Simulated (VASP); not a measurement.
# Cd (P6_3/mmc) in VASP: further runs, part 2 of 2

VASP 6.6.1.

### 5 Single point, PBEsol (22.02 Å³/atom)

This run uses another cell than the first one, of 22.02 Å³/atom.

Input file INCAR:

```
PREC     = Accurate       # precision mode
ENCUT    = 520            # plane-wave cutoff, eV
EDIFF    = 1E-6           # SCF threshold, eV
ISMEAR   = -1             # smearing method
SIGMA    = 0.05           # smearing width, eV
LREAL    = False          # projectors in reciprocal space
LASPH    = True           # aspherical terms in the spheres
NELM     = 100            # most SCF steps
ALGO     = Normal         # electronic algorithm
ISIF     = 2              # what is computed and relaxed
LWAVE    = False          # write WAVECAR
LCHARG   = False          # write CHGCAR
GGA      = PS             # functional
NBANDS   = 19             # bands
```

Input file KPOINTS:

```
Automatic mesh
0
Gamma
  14 14 7
```

Input file POSCAR:

```
Cd
1.0
    2.9986007155      0.0000000000      0.0000000000
   -1.4993003577      2.5968643954      0.0000000000
    0.0000000000      0.0000000000      5.6548540644
Cd
2
Direct
    0.3333333333      0.6666666667      0.2500000000
    0.6666666667      0.3333333333      0.7500000000
```

Potentials or basis: VASP PAW PBE potentials, release 64 (Cd).

Launch:

```
$ cat potpaw_PBE.64/Cd/POTCAR > POTCAR
$ mpirun -np 1 vasp_std > vasp.out
```

OUTCAR:

```text
PREC = Accurate
   ENCUT = 520
   EDIFF = 1E-6
   ISMEAR = -1
   LREAL = False
   LASPH = True
   NELM = 100
   ISIF = 2
   GGA = PS

 ion  position               nearest neighbor table
   1  0.333  0.667  0.250-   2 3.32   2 3.32   2 3.32   2 3.32   2 3.32   2 3.32
   2  0.667  0.333  0.750-   1 3.32   1 3.32   1 3.32   1 3.32   1 3.32   1 3.32

  LATTYP: Found a hexagonal cell.
 ALAT       =     2.9986007155
 C/A-ratio  =     1.8858309595

  Lattice vectors:

 A1 = (   2.9986007155,   0.0000000000,   0.0000000000)
 A2 = (  -1.4993003577,   2.5968643954,   0.0000000000)
 A3 = (   0.0000000000,   0.0000000000,   5.6548540644)

Analysis of symmetry for initial positions (statically):
=====================================================================
 Subroutine PRICEL returns:
 Original cell was already a primitive cell.

 Routine SETGRP: Setting up the symmetry group for a
 hexagonal supercell.

 Subroutine GETGRP returns: Found 24 space group operations
 (whereof 12 operations were pure point group operations)
 out of a pool of 24 trial point group operations.

The static configuration has the point symmetry D_3d.
 The point group associated with its full space group is D_6h.

Analysis of symmetry for dynamics (positions and initial velocities):
=====================================================================
 Subroutine PRICEL returns:
 Original cell was already a primitive cell.

 Routine SETGRP: Setting up the symmetry group for a
 hexagonal supercell.

 Subroutine GETGRP returns: Found 24 space group operations
 (whereof 12 operations were pure point group operations)
 out of a pool of 24 trial point group operations.

The dynamic configuration has the point symmetry D_3d.
 The point group associated with its full space group is D_6h.

 Subroutine INISYM returns: Found 24 space group operations
 (whereof 12 operations are pure point group operations),
 and found     1 'primitive' translations

[... 110 lines left out ...]
   EFERMI_NEDOS =   21; number of points for ismear=-14 and -15
   IALGO  =     38    algorithm
   IMIX   =      4    mixing-type and parameters
     AMIX     =   0.40;   BMIX     =  1.00
     AMIX_MAG =   1.60;   BMIX_MAG =  1.00
  volume/ion in A,a.u.               =      22.02       148.58
  Fermi-wavevector in a.u.,A,eV,Ry     =   1.337259  2.527053 24.330770  1.788261
  Thomas-Fermi vector in A             =   2.465821
   LORBIT       =      0    0 simple, 1 ext, 2 COOP (PROOUT), +10 PAW based schemes
   GGA     = PS    functional components
   LHFCALC =     F    Hartree Fock is set to
   AEXX    =    0.0000 exact exchange contribution
   IVDW    =     0    specifies the selected vdW correction
   LEPSILON=     F    determine dielectric tensor
   LRPA    =     F    only Hartree local field effects (RPA)
 non-spin polarized calculation
  energy-cutoff  :      520.00
  volume of cell :       44.03
 maximum number of plane-waves:      1215
 NGX is ok and might be reduce to    24

 number of electron      23.9999989 magnetization

 Free energy of the ion-electron system (eV)
  ---------------------------------------------------
  ext. energy  EPLUGINS =         0.00000000
  ---------------------------------------------------
  free energy    TOTEN  =        -2.38021799 eV

  energy without entropy =       -2.37395841  energy(sigma->0) =       -2.37708820

 E-fermi :   2.6674     XC(G=0): -11.1049

 val. band max:        2.6258747962   @ k =   0.3571   0.0714   0.0000
 cond. band min:       2.6752156538   @ k =   0.3571   0.1429   0.1429
 fundamental gap:      0.0493408576
 Fermi energy:         2.6674424890

 k-point     1 :       0.0000    0.0000    0.0000
  band No.  band energies     occupation
      1      -7.1042      2.00000
      2      -6.8461      2.00000
      3      -6.4896      2.00000
      4      -6.4896      2.00000
      5      -6.4403      2.00000
      6      -6.4403      2.00000
[... 505 lines left out ...]
      6      -6.2704      2.00000
[... 11 lines left out ...]
     18       8.4959      0.00000
     19      10.5739      0.00000

 [... further k-points ...]

------------------------ aborting loop because EDIFF is reached ----------------------------------------

  FORCE on cell =-STRESS in cart. coord.  units (eV):
  Direction    XX          YY          ZZ          XY          YZ          ZX
  --------------------------------------------------------------------------------------
  -------------------------------------------------------------------------------------
  Total       -0.5810621     -0.5810621     -0.5789838     -0.0000000     -0.0000000      0.0000000
  in kB      -21.1418910    -21.1418910    -21.0662705     -0.0000000     -0.0000000      0.0000000
  external PRESSURE =     -21.1166842 kB  Pullay stress =       0.0000000 kB

 VOLUME and BASIS-vectors are now :
 -----------------------------------------------------------------------------
  energy-cutoff  :      520.00
  volume of cell :       44.03
      direct lattice vectors                 reciprocal lattice vectors
     2.998600715  0.000000000  0.000000000     0.333488882  0.192539896  0.000000000
    -1.499300358  2.596864395  0.000000000     0.000000000  0.385079792  0.000000000
     0.000000000  0.000000000  5.654854064     0.000000000  0.000000000  0.176839223

 POSITION                                       TOTAL-FORCE (eV/Angst)
 -----------------------------------------------------------------------------------
     -0.00000      1.73124      1.41371        -0.000000      0.000000      0.000000
      1.49930      0.86562      4.24114         0.000000      0.000000      0.000000
 -----------------------------------------------------------------------------------
    total drift:                                0.000000     -0.000000      0.000000

  FREE ENERGIE OF THE ION-ELECTRON SYSTEM (eV)
  ---------------------------------------------------
  free  energy   TOTEN  =        -2.3802179929 eV

  energy  without entropy=       -2.3739584141  energy(sigma->0) =       -2.37708820
```

OSZICAR:

```text
N       E                     dE             d eps       ncg     rms          rms(c)
DAV:   1     0.174513818749E+03    0.17451E+03   -0.13079E+04  3664   0.126E+03
DAV:   2     0.150086789219E+01   -0.17301E+03   -0.16642E+03  3813   0.331E+02
DAV:   3    -0.254202521168E+01   -0.40429E+01   -0.40341E+01  4230   0.579E+01
DAV:   4    -0.254901459654E+01   -0.69894E-02   -0.69890E-02  4038   0.228E+00
DAV:   5    -0.254903599239E+01   -0.21396E-04   -0.21396E-04  4020   0.122E-01    0.414E+00
DAV:   6    -0.239234045488E+01    0.15670E+00   -0.37299E-01  4004   0.737E+00    0.339E+00
DAV:   7    -0.238184829505E+01    0.10492E-01   -0.27804E-02  3974   0.150E+00    0.189E+00
DAV:   8    -0.238017917264E+01    0.16691E-02   -0.31331E-03  3927   0.681E-01    0.873E-02
DAV:   9    -0.238019636671E+01   -0.17194E-04   -0.30974E-05  4055   0.572E-02    0.411E-02
DAV:  10    -0.238021811101E+01   -0.21744E-04   -0.16600E-05  3932   0.436E-02    0.329E-03
DAV:  11    -0.238021799292E+01    0.11810E-06   -0.10048E-07  2151   0.307E-03
   1 F= -.23802180E+01 E0= -.23770882E+01  d E =-.625958E-02
```

Wall time 26 s (1 thread of Intel Xeon 6975P-C (Granite Rapids), shared host); peak memory 0.19 GiB.

What came out:

```
Free energy            : -2.3802 eV
Pressure               : -2.1 GPa
Band gap on the k mesh : zero (bands 12 and 13 overlap by 4.26 eV)
```

Caveat: the PAW data sets were made with another functional, which shifts forces and pressure a little.

### 6 Overview

| cell | gap on the mesh (eV) | pressure (GPa) |
| --- | --- | --- |
| a = 2.979, b = 2.979, c = 5.505 Å, angles 90.0, 90.0, 120.0°, 2 atoms | none | -0.3 |
| a = 2.969, b = 2.969, c = 5.599 Å, angles 90.0, 90.0, 120.0°, 2 atoms | none | -0.5 |
| a = 2.989, b = 2.989, c = 5.636 Å, angles 90.0, 90.0, 120.0°, 2 atoms | none | -1.6 |
| a = 2.999, b = 2.999, c = 5.655 Å, angles 90.0, 90.0, 120.0°, 2 atoms | none | -2.1 |

Alike in all rows: task single point; level PBEsol; potentials or basis VASP PAW PBE potentials, release 64 (Cd); no spin polarisation; k mesh 14 × 14 × 7; cutoff (eV) 520; smearing fermi-dirac 0.05 eV.

Caveats: the PAW data sets were made with another functional, which shifts forces and pressure a little.

Absolute energies hang on the potentials; compare differences alone.

The gap in the log of VASP goes by the Fermi energy; the results here count the filled bands.